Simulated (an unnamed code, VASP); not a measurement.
**CaO: VASP beside the unnamed code**

File INCAR:

```
PREC = Accurate
ENCUT = 520
EDIFF = 1E-7
ISMEAR = 0
SIGMA = 0.05
LREAL = False
LASPH = True
NELM = 60
ALGO = Normal
ISIF = 2
LWAVE = False
LCHARG = False
GGA = PE
NBANDS = 24
```

KPOINTS

```
regular mesh
0
Gamma
  9 9 6
```

File POSCAR:

```
CaO
1.0
    4.0933782885      0.0000000000      0.0000000000
   -2.0466891443      3.5449695852      0.0000000000
    0.0000000000      0.0000000000      4.3561731747
Ca O
2 2
Direct
    0.3333333333      0.6666666667      0.7500000000
    0.6666666667      0.3333333333      0.2500000000
    0.3333333333      0.6666666667      0.2500000000
    0.6666666667      0.3333333333      0.7500000000
```

Input for the unnamed code:

```yaml
crystal:
  lattice:
    - [4.0933782885, 0.0, 0.0]
    - [-2.0466891443, 3.5449695852, 0.0]
    - [0.0, 0.0, 4.3561731747]
  atoms:
    - { symbol: Ca, position: [0.3333333333, 0.6666666667, 0.75] }
    - { symbol: Ca, position: [0.6666666667, 0.3333333333, 0.25] }
    - { symbol: O, position: [0.3333333333, 0.6666666667, 0.25] }
    - { symbol: O, position: [0.6666666667, 0.3333333333, 0.75] }
basis:
  ecutwfc: 520.0
kpoints:
  mp_grid: { grid: [9, 9, 6] }
hamiltonian:
  xc: pbe
scf:
  occupations: { method: gaussian, width: 0.05 }
output:
  forces: true
  stress: true
  eigenvalues: true
```

Alike in both runs: task single point; functional PBE; k mesh 9 × 9 × 6; occupations gaussian, width 0.05 eV; no spin polarisation.

|  | VASP | unnamed code |
| --- | --- | --- |
| version | VASP 6.6.1 | unnamed code |
| potentials or method | VASP PAW PBE potentials, release 64 (Ca_sv, O) | scalar-relativistic, plane waves, PAW |
| plane-wave cutoff (eV) | 520 | 520 |
| valence electrons in the cell | 32 | 32 |

VASP gave:

```
gap on the k mesh at the Fermi level (eV)                     : 2.67
least direct gap on the mesh (eV)                             : 2.67
pressure (GPa)                                                : 10.6
traceless stress, the component that is largest in VASP (GPa) : 18.30
```

**Question.** Estimate the unnamed code's values.

**Answer.** gap on the k mesh at the Fermi level (eV): 2.70; least direct gap on the mesh (eV): 2.70; pressure (GPa): 9.9; traceless stress, the component that is largest in VASP (GPa): 17.62.

With one functional, cell and mesh, what is left measures potentials, basis and numerics.

Run times:

- unnamed code: 7.9 s of wall time on 1 thread of an Arm Neoverse N1, started by `dft run input.yaml --threads 1 --pin off --max-ram 2048MiB --backend cpu --events-out ev --progress --plain --runs-dir out`.

Each run was timed once on a host shared with other jobs, which can slow it. A time includes anything else that the run computed. The unnamed code was a development build.
